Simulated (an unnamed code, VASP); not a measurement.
**GaN in VASP and in the unnamed code**

The input POSCAR:

```
GaN
1.0
    3.1799996605      0.0000000000      0.0000000000
   -1.5899998303      2.7539604900      0.0000000000
    0.0000000000      0.0000000000      5.1660000000
Ga N
2 2
Direct
    0.3333333333      0.6666666667      0.0000000000
    0.6666666667      0.3333333333      0.5000000000
    0.3175555854      0.6587777927      0.3631666891
    0.6508889187      0.3254444594      0.8631666891
```

File INCAR.step1:

```
PREC = Accurate
ENCUT = 520
ISMEAR = 0
SIGMA = 0.05
LREAL = False
LASPH = True
NELM = 80
NBANDS = 26
GGA = PE
ALGO = Normal
EDIFF = 1E-4
LWAVE = True
LCHARG = False
```

File INCAR.step2:

```
PREC = Accurate
ENCUT = 520
EDIFF = 1E-7
ISMEAR = 0
SIGMA = 0.05
LREAL = False
LASPH = True
NELM = 80
ALGO = Normal
ISIF = 2
LWAVE = False
LCHARG = False
METAGGA = R2SCAN
LMIXTAU = True
NBANDS = 26
ISTART = 1
```

File KPOINTS:

```
Automatic mesh
0
Gamma
  12 12 6
```

Input for the unnamed code:

```yaml
crystal:
  lattice:
    - [3.1799996605, 0.0, 0.0]
    - [-1.5899998303, 2.75396049, 0.0]
    - [0.0, 0.0, 5.166]
  atoms:
    - { symbol: Ga, position: [0.3333333333, 0.6666666667, 0.0] }
    - { symbol: Ga, position: [0.6666666667, 0.3333333333, 0.5] }
    - { symbol: "N", position: [0.3175555854, 0.6587777927, 0.3631666891] }
    - { symbol: "N", position: [0.6508889187, 0.3254444594, 0.8631666891] }
basis:
  ecutwfc: 500
kpoints:
  mp_grid: { grid: [12, 12, 6] }
hamiltonian:
  xc: r2scan
scf:
  occupations: { method: gaussian, width: 0.05 }
output:
  forces: true
  stress: true
  eigenvalues: true
```

Change from the starting cell: all N atoms moved +0.075 Å, as atom 3 towards its neighbour atom 4 (N) at 3.169 Å.

Alike in both runs: task single point; functional r2SCAN; k mesh 12 × 12 × 6; occupations gaussian, width 0.05 eV; no spin polarisation.

|  | VASP | unnamed code |
| --- | --- | --- |
| version | VASP 6.6.1 | unnamed code |
| potentials or method | VASP PAW PBE potentials, release 64 (Ga_d, N) | scalar-relativistic, plane waves, PAW |
| plane-wave cutoff (eV) | 520 | 500 |
| valence electrons in the cell | 36 | 36 |

The unnamed code gave:

```
gap on the k mesh at the Fermi level (eV)                     : 2.29
least direct gap on the mesh (eV)                             : 2.29
pressure (GPa)                                                : 1.8
traceless stress, the component that is largest in VASP (GPa) : 6.78
rms of the force components (eV/Å)                            : 0.663
```

What did VASP give for the same quantities?

gap on the k mesh at the Fermi level (eV): 2.29; least direct gap on the mesh (eV): 2.29; pressure (GPa): 2.9; traceless stress, the component that is largest in VASP (GPa): 7.00; rms of the force components (eV/Å): 0.674.

VASP's potentials were made for PBE, not for r2SCAN. Atom by atom the forces differ by 0.011 eV/Å (rms over components). The functional is the same, so the differences come from potentials, cutoffs and numerics.

Cost of the runs:

|  | VASP | unnamed code |
| --- | --- | --- |
| wall time | not given | 36 s |
| run on | 1 core | 1 thread |
| processor | virtual AMD Turin | Intel Xeon at 2.7 GHz |
| launch command | `mpirun -np 1 vasp_std > vasp.out` | `dft run input.yaml --threads 1 --pin off --max-ram 2560MiB --backend cpu --events-out ev --progress --plain --runs-dir out` |

Each run was timed once on a shared host, so it is rough. A run may also have computed things that aren't shown. The unnamed code was a development build. These times show the scale of the cost.
